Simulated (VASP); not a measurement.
# BaF2 (Fm-3m) in VASP: a series of runs

BaF2 is run at these levels: PBE; tasks: single point, relaxation of cell and atoms.

Everything below comes from runs of VASP 6.6.1. Logs are shortened: lines on timing, memory, paths and dates and some standing lists are left out, and cuts for length are marked.

## 1. The cell of the first run

It takes space group Fm-3m (No. 225, cubic). The conventional cell has a = 6.246 Å, b = 6.246 Å, c = 6.246 Å, α = 90.00°, β = 90.00°, γ = 90.00°. Ba (site symmetry m-3m) has 8 F at 2.70 Å within 3.6 Å. Within 3.6 Å of F (site symmetry -43m) lie 4 Ba at 2.70 Å and 6 F at 3.12 Å.

## 2. Single point, PBE

INCAR reads:

```
  PREC = Accurate
  ENCUT = 600
  EDIFF = 1E-6
  ISMEAR = 0
  SIGMA = 0.02
  LREAL = F
  LASPH = T
  NELM = 120
  ALGO = Normal
  ISIF = 2
  LWAVE = F
  LCHARG = T
  GGA = PE
  LELF = T
  LVHAR = T
  NBANDS = 19
  GGA_COMPAT = F
```

KPOINTS reads:

```
Automatic mesh
0
Gamma
  6 6 6
```

POSCAR reads:

```
BaF2
1.0
    0.0000000000      3.1232142270      3.1232142270
    3.1232142270      0.0000000000      3.1232142270
    3.1232142270      3.1232142270      0.0000000000
Ba F
1 2
Direct
    0.0000000000      0.0000000000      0.0000000000
    0.2500000000      0.2500000000      0.2500000000
    0.7500000000      0.7500000000      0.7500000000
```

Potentials or basis: VASP PAW PBE potentials, release 64 (Ba_sv, F).

Launch:

```console
cat potpaw_PBE.64/Ba_sv/POTCAR potpaw_PBE.64/F/POTCAR > POTCAR
mpirun -np 1 vasp_std > vasp.out
```

OUTCAR:

```text
PREC = Accurate
   ENCUT = 600
   EDIFF = 1E-6
   ISMEAR = 0
   LREAL = F
   LASPH = T
   NELM = 120
   ISIF = 2
   GGA = PE

 ion  position               nearest neighbor table
   1  0.000  0.000  0.000-   3 2.70   3 2.70   3 2.70   2 2.70   3 2.70   2 2.70   2 2.70   2 2.70

   2  0.250  0.250  0.250-   1 2.70   1 2.70   1 2.70   1 2.70
   3  0.750  0.750  0.750-   1 2.70   1 2.70   1 2.70   1 2.70

  LATTYP: Found a face centered cubic cell.
 ALAT       =     6.2464284540

  Lattice vectors:

 A1 = (   0.0000000000,   3.1232142270,   3.1232142270)
 A2 = (   3.1232142270,   0.0000000000,   3.1232142270)
 A3 = (   3.1232142270,   3.1232142270,   0.0000000000)

Analysis of symmetry for initial positions (statically):
=====================================================================
 Subroutine PRICEL returns:
 Original cell was already a primitive cell.

 Routine SETGRP: Setting up the symmetry group for a
 face centered cubic supercell.

 Subroutine GETGRP returns: Found 48 space group operations
 (whereof 48 operations were pure point group operations)
 out of a pool of 48 trial point group operations.

The static configuration has the point symmetry O_h .

Analysis of symmetry for dynamics (positions and initial velocities):
=====================================================================
 Subroutine PRICEL returns:
 Original cell was already a primitive cell.

 Routine SETGRP: Setting up the symmetry group for a
 face centered cubic supercell.

 Subroutine GETGRP returns: Found 48 space group operations
 (whereof 48 operations were pure point group operations)
 out of a pool of 48 trial point group operations.

The dynamic configuration has the point symmetry O_h .

 Subroutine INISYM returns: Found 48 space group operations
 (whereof 48 operations are pure point group operations),
 and found     1 'primitive' translations

----------------------------------------------------------------------------------------

                                     Primitive cell

  volume of cell :      60.9306

  direct lattice vectors                    reciprocal lattice vectors
     0.000000000  3.123214227  3.123214227    -0.160091484  0.160091484  0.160091484
     3.123214227  0.000000000  3.123214227     0.160091484 -0.160091484  0.160091484
     3.123214227  3.123214227  0.000000000     0.160091484  0.160091484 -0.160091484

  length of vectors
     4.416891918  4.416891918  4.416891918     0.277286584  0.277286584  0.277286584

  position of ions in fractional coordinates (direct lattice)
     0.000000000  0.000000000  0.000000000
     0.250000000  0.250000000  0.250000000
     0.750000000  0.750000000  0.750000000

  ion indices of the primitive-cell ions
   primitive index   ion index
                 1           1
                 2           2
                 3           3

----------------------------------------------------------------------------------------

 KPOINTS: Automatic mesh

Automatic generation of k-mesh.
 Grid dimensions read from file:
 generate k-points for:    6    6    6

 Generating k-lattice:

  Cartesian coordinates                     Fractional coordinates (reciprocal lattice)
    -0.026681914  0.026681914  0.026681914     0.166666667  0.000000000  0.000000000
     0.026681914 -0.026681914  0.026681914     0.000000000  0.166666667  0.000000000
     0.026681914  0.026681914 -0.026681914     0.000000000  0.000000000  0.166666667

  Length of vectors
     0.046214431  0.046214431  0.046214431

  Shift w.r.t. Gamma in fractional coordinates (k-lattice)
     0.000000000  0.000000000  0.000000000

 Subroutine IBZKPT returns following result:
 ===========================================

 Found     16 irreducible k-points:

 Following reciprocal coordinates:
            Coordinates               Weight
  0.000000  0.000000  0.000000      1.000000
  0.166667  0.000000  0.000000      8.000000
  0.333333  0.000000  0.000000      8.000000
  0.500000  0.000000  0.000000      4.000000
  0.166667  0.166667  0.000000      6.000000
  0.333333  0.166667  0.000000     24.000000
[... 8 lines left out ...]
 -0.333333  0.333333  0.166667     24.000000
 -0.333333  0.500000  0.166667     12.000000
   k-points           NKPTS =     16   k-points in BZ     NKDIM =     16   number of bands    NBANDS=     19
   number of dos      NEDOS =    301   number of ions     NIONS =      3
   total plane-waves  NPLWV =  46656
   dimension x,y,z NGX =    36 NGY =   36 NGZ =   36
   dimension x,y,z NGXF=    72 NGYF=   72 NGZF=   72
   ions per type =               1   2
   NGX,Y,Z   is equivalent  to a cutoff of  13.55, 13.55, 13.55 a.u.
   NGXF,Y,Z  is equivalent  to a cutoff of  27.10, 27.10, 27.10 a.u.
 SYSTEM =  unknown system
   PREC   = accura    normal or accurate (medium, high low for compatibility)
   ISTART =      0    job   : 0-new  1-cont  2-samecut
   ICHARG =      2    charge: 1-file 2-atom 10-const
   ISPIN  =      1    spin polarized calculation?
   LNONCOLLINEAR =      F non collinear calculations
   LSORBIT =      F    spin-orbit coupling
   LASPH  =      T    aspherical Exc in radial PAW
   ENCUT  =  600.0 eV  44.10 Ry    6.64 a.u.   8.82  8.82  8.82*2*pi/ulx,y,z
   NELM   =    120;   NELMIN=  2; NELMDL= -5     # of ELM steps
   EDIFF  = 0.1E-05   stopping-criterion for ELM
   LREAL  =      F    real-space projection
   EDIFFG = 0.1E-04   stopping-criterion for IOM
   NSW    =      0    number of steps for IOM
   IBRION =     -1    ionic relax: 0-MD 1-quasi-New 2-CG
   NFREE  =      0    steps in history (QN), initial steepest desc. (CG)
   ISIF   =      2    stress and relaxation
   ISYM   =      2    0-nonsym 1-usesym 2-fastsym
   POTIM  = 0.5000    time-step for ionic-motion
   TEBEG  =    0.0;   TEEND  =   0.0 temperature during run
   PSTRESS=    0.0 pullay stress
   NELECT =      24.0000    total number of electrons
   NUPDOWN=      -1.0000    fix difference up-down
   EMIN   =  10.00;   EMAX   =-10.00  energy-range for DOS
   EFERMI =   0.00;   METHOD = LEGACY
   ISMEAR =     0;   SIGMA  =   0.02  broadening in eV -4-tet -1-fermi 0-gaus
   EFERMI_NEDOS =   21; number of points for ismear=-14 and -15
   IALGO  =     38    algorithm
   IMIX   =      4    mixing-type and parameters
     AMIX     =   0.40;   BMIX     =  1.00
     AMIX_MAG =   1.60;   BMIX_MAG =  1.00
  volume/ion in A,a.u.               =      20.31       137.06
  Fermi-wavevector in a.u.,A,eV,Ry     =   1.200052  2.267770 19.594094  1.440125
  Thomas-Fermi vector in A             =   2.335898
   LORBIT       =      0    0 simple, 1 ext, 2 COOP (PROOUT), +10 PAW based schemes
   GGA     = PE    functional components
   LHFCALC =     F    Hartree Fock is set to
   AEXX    =    0.0000 exact exchange contribution
   IVDW    =     0    specifies the selected vdW correction
   LEPSILON=     F    determine dielectric tensor
   LRPA    =     F    only Hartree local field effects (RPA)
 non-spin polarized calculation
 Gauss-broadening in eV      SIGMA  =   0.02
  energy-cutoff  :      600.00
  volume of cell :       60.93
 maximum number of plane-waves:      2085
   NGX = 17   NGY = 17   NGZ = 17

 number of electron      24.0000013 magnetization

 Free energy of the ion-electron system (eV)
  ---------------------------------------------------
  ext. energy  EPLUGINS =         0.00000000
  ---------------------------------------------------
  free energy    TOTEN  =       -17.12836478 eV

  energy without entropy =      -17.12836478  energy(sigma->0) =      -17.12836478

 E-fermi :  -1.9671     XC(G=0):  -8.5988

 val. band max:       -2.1710188206   @ k =  -0.1667   0.1667   0.0000
 cond. band min:       4.5049509541   @ k =   0.0000   0.0000   0.0000
 fundamental gap:      6.6759697748
 Fermi energy:        -1.9671175008

 k-point     1 :       0.0000    0.0000    0.0000
  band No.  band energies     occupation
      1     -25.3211      2.00000
      2     -21.0601      2.00000
      3     -21.0392      2.00000
      4     -10.1887      2.00000
      5     -10.1887      2.00000
      6     -10.1887      2.00000
[... 11 lines left out ...]
     18       9.0467      0.00000
     19      13.1339      0.00000

 k-point     2 :       0.1667    0.0000    0.0000
  band No.  band energies     occupation
      1     -25.2768      2.00000
      2     -21.0994      2.00000
      3     -21.0791      2.00000
      4     -10.2319      2.00000
      5     -10.2260      2.00000
      6     -10.2260      2.00000
[... 11 lines left out ...]
     18       9.0741      0.00000
     19      12.0979      0.00000

 k-point     3 :       0.3333    0.0000    0.0000
  band No.  band energies     occupation
      1     -25.1842      2.00000
      2     -21.2218      2.00000
      3     -21.1199      2.00000
      4     -10.3064      2.00000
      5     -10.2980      2.00000
      6     -10.2980      2.00000
[... 11 lines left out ...]
     18       9.1695      0.00000
     19      11.1573      0.00000

 k-point     4 :       0.5000    0.0000    0.0000
  band No.  band energies     occupation
      1     -25.1355      2.00000
      2     -21.2864      2.00000
      3     -21.1395      2.00000
      4     -10.3385      2.00000
      5     -10.3328      2.00000
      6     -10.3328      2.00000
[... 231 lines left out ...]
     18      10.0612      0.00000
     19      12.1084      0.00000

 k-point    15 :      -0.3333    0.3333    0.1667
  band No.  band energies     occupation
      1     -25.0872      2.00000
      2     -21.2725      2.00000
      3     -21.2355      2.00000
      4     -10.5049      2.00000
      5     -10.3050      2.00000
      6     -10.3043      2.00000
[... 11 lines left out ...]
     18      11.0481      0.00000
     19      11.6243      0.00000

 k-point    16 :      -0.3333    0.5000    0.1667
  band No.  band energies     occupation
      1     -25.0707      2.00000
      2     -21.3125      2.00000
      3     -21.2224      2.00000
      4     -10.5555      2.00000
      5     -10.4193      2.00000
      6     -10.1703      2.00000
[... 11 lines left out ...]
     18      12.0541      0.00000
     19      12.2802      0.00000

------------------------ aborting loop because EDIFF is reached ----------------------------------------

  FORCE on cell =-STRESS in cart. coord.  units (eV):
  Direction    XX          YY          ZZ          XY          YZ          ZX
  --------------------------------------------------------------------------------------
  -------------------------------------------------------------------------------------
  Total        0.3418487      0.3418487      0.3418487     -0.0000000      0.0000000     -0.0000000
  in kB        8.9889559      8.9889559      8.9889559     -0.0000000      0.0000000     -0.0000000
  external PRESSURE =       8.9889559 kB  Pullay stress =       0.0000000 kB

 VOLUME and BASIS-vectors are now :
 -----------------------------------------------------------------------------
  energy-cutoff  :      600.00
  volume of cell :       60.93
      direct lattice vectors                 reciprocal lattice vectors
     0.000000000  3.123214227  3.123214227    -0.160091484  0.160091484  0.160091484
     3.123214227  0.000000000  3.123214227     0.160091484 -0.160091484  0.160091484
     3.123214227  3.123214227  0.000000000     0.160091484  0.160091484 -0.160091484

 POSITION                                       TOTAL-FORCE (eV/Angst)
 -----------------------------------------------------------------------------------
      0.00000      0.00000      0.00000         0.000000     -0.000000      0.000000
      1.56161      1.56161      1.56161         0.000000      0.000000      0.000000
      4.68482      4.68482      4.68482        -0.000000     -0.000000     -0.000000
 -----------------------------------------------------------------------------------
    total drift:                                0.000000      0.000000      0.000000

  FREE ENERGIE OF THE ION-ELECTRON SYSTEM (eV)
  ---------------------------------------------------
  free  energy   TOTEN  =       -17.1283647836 eV

  energy  without entropy=      -17.1283647836  energy(sigma->0) =      -17.12836478
```

It took 19 s on 1 thread of Intel Xeon Platinum 8259CL at 2.50GHz (Skylake/Cascade Lake), shared host; peak memory 0.21 GiB.

Results:

| Quantity | Value |
| --- | --- |
| Free energy | -17.1284 eV |
| Pressure | 0.9 GPa |
| Band gap on the k mesh | 6.68 eV (least direct gap 6.73 eV) |

Levels at points of the mesh, in eV from the valence-band top:
| k point | band 8 | band 9 | band 10 | band 11 | band 12 | band 13 | band 14 | band 15 | band 16 | band 17 |
| --- | --- | --- | --- | --- | --- | --- | --- | --- | --- | --- |
| (0.00, 0.00, 0.00) | -1.42 | -1.42 | -0.06 | -0.06 | -0.06 | 6.68 | 9.11 | 9.11 | 11.22 | 11.22 |
| (0.50, 0.00, 0.00) | -1.03 | -0.63 | -0.34 | -0.16 | -0.16 | 8.98 | 9.09 | 9.09 | 9.71 | 11.42 |
| (0.50, 0.50, 0.00) | -0.33 | -0.33 | -0.32 | -0.32 | -0.10 | 7.21 | 8.90 | 10.54 | 11.77 | 11.77 |

Caveat: spin-orbit coupling is left out, which moves the levels of the heavy elements. A hybrid or GW would open this gap; PBE tends to underestimate it.

## 3. Single point, PBE

INCAR reads:

```
SYSTEM = BaF2
ALGO     = Normal         ! electronic algorithm
EDIFF    = 1E-6           ! SCF threshold, eV
ENCUT    = 600            ! plane-wave cutoff, eV
GGA      = PE             ! functional
GGA_COMPAT= .FALSE.      
ISIF     = 2              ! what is computed and relaxed
ISMEAR   = 0              ! smearing method
LASPH    = .TRUE.         ! aspherical terms in the spheres
LCHARG   = .FALSE.        ! write CHGCAR
LREAL    = .FALSE.        ! projectors in reciprocal space
LWAVE    = .FALSE.        ! write WAVECAR
NBANDS   = 19             ! bands
NELM     = 120            ! most SCF steps
PREC     = Accurate       ! precision mode
SIGMA    = 0.02           ! smearing width, eV
```

KPOINTS reads:

```
k-points
0
G
  6 6 6
  0 0 0
```

POSCAR is that of step 2.

Potentials or basis: VASP PAW PBE potentials, release 64 (Ba_sv, F).

Launch:

```console
cat potpaw_PBE.64/Ba_sv/POTCAR potpaw_PBE.64/F/POTCAR > POTCAR
mpirun -np 1 vasp_std > vasp.out
```

Run time: 18 s. Hardware: 1 thread of Intel Xeon Platinum 8259CL at 2.50GHz (Skylake/Cascade Lake), shared host; peak memory 0.21 GiB.

Results (log left out):

```
Free energy            : -17.1284 eV
Pressure               : 0.9 GPa
Band gap on the k mesh : 6.68 eV (least direct gap 6.73 eV)
```

Levels at points of the mesh, in eV from the valence-band top:
```tsv
k point	band 10	band 11	band 12	band 13	band 14	band 15
(0.00, 0.00, 0.00)	-0.06	-0.06	-0.06	6.68	9.11	9.11
(0.50, 0.00, 0.00)	-0.34	-0.16	-0.16	8.98	9.09	9.09
(0.50, 0.50, 0.00)	-0.32	-0.32	-0.10	7.21	8.90	10.54
```

Caveat: spin-orbit coupling is left out, which moves the levels of the heavy elements.

## 4. Relaxation of cell and atoms, PBE

This run uses another cell than the first one, of 19.86 Å³/atom.

INCAR reads:

```
SYSTEM = BaF2
ALGO = Normal ; EDIFF = 1E-7
EDIFFG = -0.002 ; ENCUT = 600
GGA = PE ; GGA_COMPAT = .FALSE.
IBRION = 2 ; ISIF = 3
ISMEAR = 0 ; LASPH = .TRUE.
LCHARG = .FALSE. ; LREAL = .FALSE.
LWAVE = .FALSE. ; NELM = 120
NELMIN = 4 ; NSW = 100
PREC = Accurate ; SIGMA = 0.02
```

KPOINTS is that of step 3.

POSCAR reads:

```
BaF2
1.0
    0.0000000000      3.1000500000      3.1000500000
    3.1000500000      0.0000000000      3.1000500000
    3.1000500000      3.1000500000      0.0000000000
Ba F
1 2
Direct
    0.0000000000      0.0000000000      0.0000000000
    0.2500000000      0.2500000000      0.2500000000
    0.7500000000      0.7500000000      0.7500000000
```

Launch:

```console
cat potpaw_PBE.64/Ba_sv/POTCAR potpaw_PBE.64/F/POTCAR > POTCAR
mpirun -np 1 vasp_std > vasp.out
```

It took 43 s on 1 thread of Intel Xeon Platinum 8259CL at 2.50GHz (Skylake/Cascade Lake), shared host; peak memory 0.21 GiB.

Results (log left out):

```
Free energy                           : -17.1290 eV
Relaxed volume                        : 20.65 Å³/atom
Relaxed cell                          : a = 4.441 Å, b = 4.441 Å, c = 4.441 Å, α = 60.00°, β = 60.00°, γ = 60.00°
Space group after relaxing (to 0.1 Å) : Fm-3m (No. 225)
Energy gained by relaxing             : 5.4 meV/atom
Ionic steps                           : 3
Pressure after relaxing               : 0.0 GPa
Band gap on the k mesh                : 6.60 eV (least direct gap 6.65 eV)
```

Step by step:
| step | energy change (eV) | largest force (eV/Å) | pressure (GPa) | volume (Å³) |
| --- | --- | --- | --- | --- |
| 1 | 0.0000 | 0.0000 | 2.28 | 59.58 |
| 2 | -0.0162 | 0.0000 | -0.08 | 62.06 |
| 3 | -0.0162 | 0.0000 | 0.00 | 61.95 |

Final structure:
```cif
data_structure
_symmetry_space_group_name_H-M 'P 1'
_symmetry_Int_Tables_number 1
_cell_length_a 4.4415
_cell_length_b 4.4415
_cell_length_c 4.4415
_cell_angle_alpha 60.000
_cell_angle_beta 60.000
_cell_angle_gamma 60.000
_cell_volume 61.95
loop_
_atom_site_label
_atom_site_type_symbol
_atom_site_fract_x
_atom_site_fract_y
_atom_site_fract_z
_atom_site_occupancy
Ba1 Ba 0.00000 0.00000 0.00000 1
F1 F 0.25000 0.25000 0.25000 1
F2 F 0.75000 0.75000 0.75000 1
```

Levels at points of the mesh, in eV from the valence-band top:
| k point | band 9 | band 10 | band 11 | band 12 | band 13 | band 14 | band 15 | band 16 |
| --- | --- | --- | --- | --- | --- | --- | --- | --- |
| (0.00, 0.00, 0.00) | -1.37 | -0.05 | -0.05 | -0.05 | 6.60 | 9.04 | 9.04 | 11.08 |
| (0.50, 0.00, 0.00) | -0.61 | -0.34 | -0.16 | -0.16 | 8.88 | 9.02 | 9.02 | 9.64 |
| (0.50, 0.50, 0.00) | -0.34 | -0.30 | -0.30 | -0.08 | 7.18 | 8.81 | 10.43 | 11.64 |

Caveat: spin-orbit coupling is left out, which moves the levels of the heavy elements. PBE usually gives volumes a little too large and moduli too small.
